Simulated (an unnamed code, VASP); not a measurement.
## PtS2: VASP beside the unnamed code

```
Pt S
1.0
     3.54320    0.00000    0.00000
    -1.77160    3.06850    0.00000
     0.00000    0.00000    5.03880
Pt S
1 2
Direct
  0.00000 0.00000 0.00000
  0.33333 0.66667 0.22700
  0.66667 0.33333 0.77300
```

Alike in both runs: task relaxation of cell and atoms; functional PBE; k mesh 9 × 9 × 6; occupations fermi-dirac, width 0.05 eV; no spin polarisation.

|  | VASP | unnamed code |
| --- | --- | --- |
| version | VASP 6.6.1 | unnamed code |
| potentials or method | VASP PAW PBE potentials, release 64 (Pt_sv_GW, S), cutoff 570 eV | plane waves, PAW |
| valence electrons in the cell | 30 | 30 |

The unnamed code gave:

| Property | Result |
| --- | --- |
| relaxed volume (Å³/atom) | 23.86 |
| relaxed length of the cell vector where the two differ most in proportion (Å) | 6.461 |

Q: Which values does VASP return?

A: Relaxed volume (Å³/atom): 20.09; relaxed length of the cell vector where the two differ most in proportion (Å): 5.430.

One of these differences is far larger than is usual between the two programs; its cause wasn't traced.

Neither program's run includes spin-orbit coupling.
